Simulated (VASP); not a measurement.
A run of VASP 6.6.1:

Contents of INCAR:

```
SYSTEM = S
PREC = Accurate ; ENCUT = 500
EDIFF = 1E-7 ; ISMEAR = -1
SIGMA = 0.05 ; LREAL = .False.
LASPH = .True. ; NELM = 120
ALGO = Normal ; ISIF = 3
LWAVE = .False. ; LCHARG = .False.
IBRION = 2 ; NSW = 32
EDIFFG = -0.005 ; PSTRESS = 150.0
GGA_COMPAT = .False. ; NELMIN = 4
```

Contents of KPOINTS:

```
Automatic mesh
0
Gamma
  15 15 15
  0 0 0
```

The input POSCAR:

```
S
1.0
    2.4296586216      0.0000000000      0.0000000000
    0.0000000000      2.4296586216      0.0000000000
    0.0000000000      0.0000000000      2.4296586216
S
1
Direct
    0.0000000000      0.0000000000      0.0000000000
```

Potentials or basis: VASP PAW LDA potentials, release 64 (S).

Run with:

```sh
$ cat potpaw_LDA.64/S/POTCAR > POTCAR
$ mpirun -np 1 vasp_std > vasp.out
```

Hardware: 1 thread of Intel Xeon 8481C (shared host).

How long does it take, and how much memory?

Run time: 10 s on 1 thread of Intel Xeon 8481C (shared host), peak memory 0.11 GiB. Counts: scf iterations 11, k points 120, ion steps 1.
